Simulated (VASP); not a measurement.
Here is a VASP 6.6.1 calculation.

Contents of INCAR:

```
SYSTEM = Be3ZnTe4
ALGO     = Normal         ! electronic algorithm
EDIFF    = 1E-6           ! SCF threshold, eV
ENCUT    = 600            ! plane-wave cutoff, eV
GGA      = PE             ! functional
GGA_COMPAT= .False.      
ISIF     = 2              ! what is computed and relaxed
ISMEAR   = 0              ! smearing method
LASPH    = .True.         ! aspherical terms in the spheres
LCHARG   = .False.        ! write CHGCAR
LREAL    = .False.        ! projectors in reciprocal space
LWAVE    = .False.        ! write WAVECAR
NBANDS   = 31             ! bands
NELM     = 120            ! most SCF steps
PREC     = Accurate       ! precision mode
SIGMA    = 0.2            ! smearing width, eV
```

KPOINTS

```
k-points
0
Gamma
  3 3 3
  0 0 0
```

File POSCAR:

```
Be3ZnTe4
1.0
    0.0000000000      5.3030457660      5.3030457660
    5.3030457660      0.0000000000      5.3030457660
    5.3030457660      5.3030457660      0.0000000000
Be Zn Te
3 1 4
Direct
    0.5000000000      0.5000000000      0.5000000000
    0.2500000000      0.2500000000      0.2500000000
    0.0000000000      0.0000000000      0.0000000000
    0.7500000000      0.7500000000      0.7500000000
    0.3747044881      0.3747044881      0.3747044881
    0.3747044881      0.3747044881      0.8758865357
    0.3747044881      0.8758865357      0.3747044881
    0.8758865357      0.3747044881      0.3747044881
```

Potentials or basis: VASP PAW PBE potentials, release 64 (Be, Zn, Te).

Run with:

```console
$ cat potpaw_PBE.64/Be/POTCAR potpaw_PBE.64/Zn/POTCAR potpaw_PBE.64/Te/POTCAR > POTCAR
$ mpirun -np 1 vasp_std > vasp.out
```

**Question.** Estimate the largest force.

**Answer.** 0.078 eV/Å.

**Question.** Estimate the band gap on the k mesh.

**Answer.** Zero (bands 21 and 22 overlap by 0.81 eV).

**Question.** Predict the pressure.

**Answer.** 0.8 GPa.

Forces on the atoms (eV/Å):
```
Be   0.000  0.000  0.000
Be   0.000  0.000  0.000
Be   0.000  0.000  0.000
Zn   0.000  0.000  0.000
Te   0.045  0.045  0.045
Te  -0.045 -0.045  0.045
Te  -0.045  0.045 -0.045
Te   0.045 -0.045 -0.045
```

Caveat: spin-orbit coupling is left out, which moves the levels of the heavy elements.

Run time: the PBE single point behind this (8 atoms in its input) took 84 s of wall time on one MPI rank of Intel Xeon 8481C. The host was shared with other jobs, which can slow a run.
